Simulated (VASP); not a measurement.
# W3Cl (R-3m) in VASP: single point with PBE

Aim: the single point of W3Cl with PBE.

Everything below comes from runs of VASP 6.6.1. Logs are shortened: lines on timing, memory, paths and dates and some standing lists are left out, and cuts for length are marked.

### Step 1. The cell of the first run

It takes space group R-3m (No. 166, trigonal). Conventional cell: a = 5.043 Å, b = 5.043 Å, c = 14.457 Å, α = 90.00°, β = 90.00°, γ = 120.00°. Within 3.3 Å of W (site symmetry 2/m) lie 4 W at 2.52 Å and 2 Cl at 2.82 Å. Within 3.7 Å of Cl (site symmetry -3m) lie 6 W at 2.82 Å.

The cell was generated, and may not be a known phase.

### Step 2. Single point, PBE

File INCAR:

```
SYSTEM = W3Cl
PREC = Accurate
ENCUT = 500
EDIFF = 1E-6
ISMEAR = 0
SIGMA = 0.2
LREAL = .False.
LASPH = .True.
NELM = 120
ALGO = Normal
ISIF = 2
LWAVE = .False.
LCHARG = .True.
GGA = PE
LELF = .True.
LVHAR = .True.
NBANDS = 32
GGA_COMPAT = .False.
```

File KPOINTS:

```
Automatic mesh
0
Gamma
  5 5 5
  0 0 0
```

File POSCAR:

```
W3Cl
1.0
    2.5215398756      1.4558117240      4.8191498833
   -2.5215398756      1.4558117240      4.8191498833
    0.0000000000     -2.9116234538      4.8191498815
W Cl
3 1
Direct
    0.0000000000      0.0000000000      0.5000000000
    0.5000000000      0.0000000000      0.0000000000
    0.0000000000      0.5000000000      0.0000000000
    0.0000000000      0.0000000000      0.0000000000
```

Potentials or basis: VASP PAW PBE potentials, release 64 (W_sv, Cl).

On the command line:

```
$ cat potpaw_PBE.64/W_sv/POTCAR potpaw_PBE.64/Cl/POTCAR > POTCAR
$ mpirun -np 1 vasp_std > vasp.out
```

OUTCAR:

```text
SYSTEM = W3Cl
   PREC = Accurate
   ENCUT = 500
   EDIFF = 1E-6
   ISMEAR = 0
   LREAL = .False.
   LASPH = .True.
   NELM = 120
   ISIF = 2
   GGA = PE

 ion  position               nearest neighbor table
   1  0.000  0.000  0.500-   2 2.52   3 2.52   3 2.52   2 2.52   4 2.82   4 2.82
   2  0.500  0.000  0.000-   1 2.52   1 2.52   3 2.52   3 2.52   4 2.82   4 2.82
   3  0.000  0.500  0.000-   1 2.52   1 2.52   2 2.52   2 2.52   4 2.82   4 2.82
   4  0.000  0.000  0.000-   1 2.82   1 2.82   3 2.82   2 2.82   3 2.82   2 2.82

  LATTYP: Found a trigonal (rhomboedric) cell.
 ALAT       =     5.6304313083
 COS(alpha) =     0.5988762767

  Lattice vectors:

 A1 = (   2.5215398756,   1.4558117240,   4.8191498833)
 A2 = (  -2.5215398756,   1.4558117240,   4.8191498833)
 A3 = (   0.0000000000,  -2.9116234538,   4.8191498815)

Analysis of symmetry for initial positions (statically):
=====================================================================
 Subroutine PRICEL returns:
 Original cell was already a primitive cell.

 Routine SETGRP: Setting up the symmetry group for a
 trigonal (rhombohedral) supercell.

 Subroutine GETGRP returns: Found 12 space group operations
 (whereof 12 operations were pure point group operations)
 out of a pool of 12 trial point group operations.

The static configuration has the point symmetry D_3d.

Analysis of symmetry for dynamics (positions and initial velocities):
=====================================================================
 Subroutine PRICEL returns:
 Original cell was already a primitive cell.

 Routine SETGRP: Setting up the symmetry group for a
 trigonal (rhombohedral) supercell.

 Subroutine GETGRP returns: Found 12 space group operations
 (whereof 12 operations were pure point group operations)
 out of a pool of 12 trial point group operations.

The dynamic configuration has the point symmetry D_3d.

 Subroutine INISYM returns: Found 12 space group operations
 (whereof 12 operations are pure point group operations),
 and found     1 'primitive' translations

----------------------------------------------------------------------------------------

                                     Primitive cell

  volume of cell :     106.1433

  direct lattice vectors                    reciprocal lattice vectors
     2.521539876  1.455811724  4.819149883     0.198291530  0.114483668  0.069168493
    -2.521539876  1.455811724  4.819149883    -0.198291530  0.114483668  0.069168493
     0.000000000 -2.911623454  4.819149881     0.000000000 -0.228967337  0.069168493
[... 83 lines left out ...]
   LREAL  =      F    real-space projection
   EDIFFG = 0.1E-04   stopping-criterion for IOM
   NSW    =      0    number of steps for IOM
   IBRION =     -1    ionic relax: 0-MD 1-quasi-New 2-CG
   NFREE  =      0    steps in history (QN), initial steepest desc. (CG)
   ISIF   =      2    stress and relaxation
   ISYM   =      2    0-nonsym 1-usesym 2-fastsym
   POTIM  = 0.5000    time-step for ionic-motion
   TEBEG  =    0.0;   TEEND  =   0.0 temperature during run
   PSTRESS=    0.0 pullay stress
   NELECT =      49.0000    total number of electrons
   NUPDOWN=      -1.0000    fix difference up-down
   EMIN   =  10.00;   EMAX   =-10.00  energy-range for DOS
   EFERMI =   0.00;   METHOD = LEGACY
   ISMEAR =     0;   SIGMA  =   0.20  broadening in eV -4-tet -1-fermi 0-gaus
   EFERMI_NEDOS =   21; number of points for ismear=-14 and -15
   IALGO  =     38    algorithm
   IMIX   =      4    mixing-type and parameters
     AMIX     =   0.40;   BMIX     =  1.00
     AMIX_MAG =   1.60;   BMIX_MAG =  1.00
  volume/ion in A,a.u.               =      26.54       179.07
  Fermi-wavevector in a.u.,A,eV,Ry     =   1.265249  2.390974 21.780949  1.600855
  Thomas-Fermi vector in A             =   2.398512
   LORBIT       =      0    0 simple, 1 ext, 2 COOP (PROOUT), +10 PAW based schemes
   GGA     = PE    functional components
   LHFCALC =     F    Hartree Fock is set to
   AEXX    =    0.0000 exact exchange contribution
   IVDW    =     0    specifies the selected vdW correction
   LEPSILON=     F    determine dielectric tensor
   LRPA    =     F    only Hartree local field effects (RPA)
 non-spin polarized calculation
 Gauss-broadening in eV      SIGMA  =   0.20
  energy-cutoff  :      500.00
  volume of cell :      106.14
 maximum number of plane-waves:      2707
 NGX is ok and might be reduce to    42

 number of electron      48.9999994 magnetization

 Free energy of the ion-electron system (eV)
  ---------------------------------------------------
  ext. energy  EPLUGINS =         0.00000000
  ---------------------------------------------------
  free energy    TOTEN  =       -31.63074080 eV

  energy without entropy =      -31.54917022  energy(sigma->0) =      -31.58995551

 E-fermi :   4.5246     XC(G=0):  -9.6634

 val. band max:        4.5172907041   @ k =   0.4000   0.4000   0.0000
 cond. band min:       4.5264209960   @ k =  -0.2000   0.2000   0.0000
 fundamental gap:      0.0091302919
 Fermi energy:         4.5246431323

 k-point     1 :       0.0000    0.0000    0.0000
  band No.  band energies     occupation
      1     -69.4535      2.00000
      2     -69.2149      2.00000
      3     -69.2149      2.00000
      4     -34.9935      2.00000
      5     -34.0385      2.00000
      6     -34.0385      2.00000
[... 654 lines left out ...]
     31       7.2674      0.00000
     32       8.1958      0.00000

------------------------ aborting loop because EDIFF is reached ----------------------------------------

  FORCE on cell =-STRESS in cart. coord.  units (eV):
  Direction    XX          YY          ZZ          XY          YZ          ZX
  --------------------------------------------------------------------------------------
  -------------------------------------------------------------------------------------
  Total        0.3939227      0.3939227      0.3949048      0.0000000      0.0000000      0.0000000
  in kB        5.9460545      5.9460545      5.9608777      0.0000000      0.0000000      0.0000000
  external PRESSURE =       5.9509956 kB  Pullay stress =       0.0000000 kB

 VOLUME and BASIS-vectors are now :
 -----------------------------------------------------------------------------
  energy-cutoff  :      500.00
  volume of cell :      106.14
      direct lattice vectors                 reciprocal lattice vectors
     2.521539876  1.455811724  4.819149883     0.198291530  0.114483668  0.069168493
    -2.521539876  1.455811724  4.819149883    -0.198291530  0.114483668  0.069168493
     0.000000000 -2.911623454  4.819149881     0.000000000 -0.228967337  0.069168493

 POSITION                                       TOTAL-FORCE (eV/Angst)
 -----------------------------------------------------------------------------------
      0.00000     -1.45581      2.40957        -0.000000     -0.000000      0.000000
      1.26077      0.72791      2.40957         0.000000     -0.000000     -0.000000
     -1.26077      0.72791      2.40957        -0.000000      0.000000      0.000000
      0.00000      0.00000      0.00000         0.000000     -0.000000     -0.000000
 -----------------------------------------------------------------------------------
    total drift:                               -0.000000      0.000000     -0.000000

  FREE ENERGIE OF THE ION-ELECTRON SYSTEM (eV)
  ---------------------------------------------------
  free  energy   TOTEN  =       -31.6307407986 eV

  energy  without entropy=      -31.5491702241  energy(sigma->0) =      -31.58995551
```

OSZICAR:

```text
N       E                     dE             d eps       ncg     rms          rms(c)
DAV:   1     0.559432356025E+03    0.55943E+03   -0.28172E+04  1280   0.150E+03
DAV:   2    -0.579852398265E+01   -0.56523E+03   -0.54637E+03  1368   0.470E+02
DAV:   3    -0.324385264851E+02   -0.26640E+02   -0.25774E+02  1552   0.985E+01
DAV:   4    -0.331363164847E+02   -0.69779E+00   -0.68860E+00  1472   0.162E+01
DAV:   5    -0.331574821379E+02   -0.21166E-01   -0.21147E-01  1528   0.273E+00    0.288E+01
DAV:   6    -0.318870466017E+02    0.12704E+01   -0.12222E+00  1504   0.786E+00    0.149E+01
DAV:   7    -0.316345867333E+02    0.25246E+00   -0.92386E-01  1456   0.610E+00    0.355E+00
DAV:   8    -0.316305830682E+02    0.40037E-02   -0.69947E-02  1408   0.198E+00    0.692E-01
DAV:   9    -0.316305644377E+02    0.18630E-04   -0.27250E-03  1544   0.360E-01    0.106E-01
DAV:  10    -0.316306754091E+02   -0.11097E-03   -0.57586E-04  1600   0.152E-01    0.408E-02
DAV:  11    -0.316307145275E+02   -0.39118E-04   -0.50739E-05  1384   0.421E-02    0.190E-02
DAV:  12    -0.316307376888E+02   -0.23161E-04   -0.33867E-05  1248   0.240E-02    0.741E-03
DAV:  13    -0.316307404693E+02   -0.27805E-05   -0.29115E-06  1368   0.756E-03    0.295E-03
DAV:  14    -0.316307407986E+02   -0.32936E-06   -0.32120E-07   904   0.272E-03
   1 F= -.31630741E+02 E0= -.31589956E+02  d E =-.815706E-01
```

stdout:

```text
POSCAR found type information on POSCAR W Cl
 POSCAR found :  2 types and       4 ions
 scaLAPACK will be used
 LDA part: xc-table for (Slater+PW92), standard interpolation
 POSCAR, INCAR and KPOINTS ok, starting setup
 FFT: planning ... GRIDC
 FFT: planning ... GRID_SOFT
 FFT: planning ... GRID
 WAVECAR not read
 entering main loop
```

Wall time 85 s (1 thread of Intel Xeon (Emerald Rapids), shared host); peak memory 0.27 GiB.

What came out:

| Item | Value |
| --- | --- |
| Free energy | -31.6307 eV |
| Pressure | 0.6 GPa |
| Band gap on the k mesh | zero (an odd number of electrons rules out a gap without spin polarisation) |

Levels at points of the mesh, in eV from the Fermi level:
```tsv
k point	band 21	band 22	band 23	band 24	band 25	band 26	band 27	band 28
(0.00, 0.00, 0.00)	-3.57	-1.72	-1.72	-0.95	0.47	0.47	3.15	3.40
```

Caveat: spin-orbit coupling is left out, which moves the levels of the heavy elements.
